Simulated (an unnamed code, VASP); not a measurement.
**Two plane-wave programs on SiC**

Contents of POSCAR:

```
SiC
1.0
    3.0803621781      0.0000000000      0.0000000000
    0.0000000000      3.0803621781      0.0000000000
    0.0000000000      0.0000000000     26.9797974155
C Si
6 6
Direct
    0.0000000000      0.5000000000      0.2779857789
    0.5000000000      0.0000000000      0.3587182230
    0.0000000000      0.5000000000      0.4394506670
    0.5000000000      0.0000000000      0.5201831110
    0.0000000000      0.5000000000      0.6009155550
    0.5000000000      0.0000000000      0.6816479991
    0.5000000000      0.5000000000      0.3183520009
    0.0000000000      0.0000000000      0.3990844450
    0.5000000000      0.5000000000      0.4798168890
    0.0000000000      0.0000000000      0.5605493330
    0.5000000000      0.5000000000      0.6412817770
    0.0000000000      0.0000000000      0.7220142211
```

The input INCAR.step1:

```
SYSTEM = SiC
PREC = Accurate
ENCUT = 520
ISMEAR = 0
SIGMA = 0.05
LREAL = .FALSE.
LASPH = .TRUE.
NELM = 60
LDIPOL = .TRUE.
IDIPOL = 3
DIPOL = 0.5 0.5 0.500
NBANDS = 36
GGA = PE
ALGO = Normal
EDIFF = 1E-4
LWAVE = .TRUE.
LCHARG = .FALSE.
```

The input INCAR.step2:

```
SYSTEM = SiC
PREC = Accurate
ENCUT = 520
EDIFF = 1E-6
ISMEAR = 0
SIGMA = 0.05
LREAL = .FALSE.
LASPH = .TRUE.
NELM = 60
ALGO = Normal
ISIF = 2
LWAVE = .FALSE.
LCHARG = .FALSE.
LDIPOL = .TRUE.
IDIPOL = 3
DIPOL = 0.5 0.5 0.500
METAGGA = R2SCAN
LMIXTAU = .TRUE.
NBANDS = 36
ISTART = 1
```

The input KPOINTS:

```
regular mesh
0
G
  9 9 1
  0 0 0
```

Input for the unnamed code:

```yaml
crystal:
  lattice:
    - [3.0803621781, 0.0, 0.0]
    - [0.0, 3.0803621781, 0.0]
    - [0.0, 0.0, 26.9797974155]
  atoms:
    - { symbol: C, position: [0.0, 0.5, 0.2779857789] }
    - { symbol: Si, position: [0.5, 0.5, 0.3183520009] }
    - { symbol: C, position: [0.5, 0.0, 0.358718223] }
    - { symbol: Si, position: [0.0, 0.0, 0.399084445] }
    - { symbol: C, position: [0.0, 0.5, 0.439450667] }
    - { symbol: Si, position: [0.5, 0.5, 0.479816889] }
    - { symbol: C, position: [0.5, 0.0, 0.520183111] }
    - { symbol: Si, position: [0.0, 0.0, 0.560549333] }
    - { symbol: C, position: [0.0, 0.5, 0.600915555] }
    - { symbol: Si, position: [0.5, 0.5, 0.641281777] }
    - { symbol: C, position: [0.5, 0.0, 0.6816479991] }
    - { symbol: Si, position: [0.0, 0.0, 0.7220142211] }
basis:
  ecutwfc: 500
kpoints:
  mp_grid: { grid: [9, 9, 1] }
hamiltonian:
  xc: r2scan
scf:
  occupations: { method: gaussian, width: 0.05 }
output:
  forces: true
  stress: true
  eigenvalues: true
  write_density: true
  write_potential: true
  elf: true
  volumetric_format: npy
efield:
  axis: 3
  dipole_correction: true
  ramp_width: 0.04
```

Alike in both runs: task single point; functional r2SCAN; k mesh 9 × 9 × 1; occupations gaussian, width 0.05 eV; no spin polarisation.

|  | VASP | unnamed code |
| --- | --- | --- |
| version | VASP 6.6.1 | unnamed code |
| potentials or method | VASP PAW PBE potentials, release 64 (C, Si) | scalar-relativistic, plane waves, PAW |
| plane-wave cutoff (eV) | 520 | 500 |
| valence electrons in the cell | 48 | 48 |

The unnamed code gave:

```
gap on the k mesh at the Fermi level (eV) : none
rms of the force components (eV/Å)        : 0.509
```

Task: Estimate VASP's values.

Result: gap on the k mesh at the Fermi level (eV): none; rms of the force components (eV/Å): 0.506.

VASP's potentials were made for PBE, not for r2SCAN. A gap of «none» marks a metal or a gap that the smearing closes. The unnamed code's warnings: xc potential rough in thin density.

How long it took:

|  | unnamed code | VASP |
| --- | --- | --- |
| wall time | 39 s | not given |
| run on | 1 thread | 1 core |
| processor | Intel Xeon 6975P-C (Granite Rapids) | AMD EPYC 9R45 (Zen 5) |
| launch command | `dft run input.yaml --threads 1 --pin off --max-ram 2560MiB --backend cpu --events-out ev --progress --plain --runs-dir out` | `mpirun -np 1 vasp_std > vasp.out` |

Each run was timed once on a shared host, so it is rough. A time includes anything else that the run computed. The unnamed code was a development build. These times show the scale of the cost.
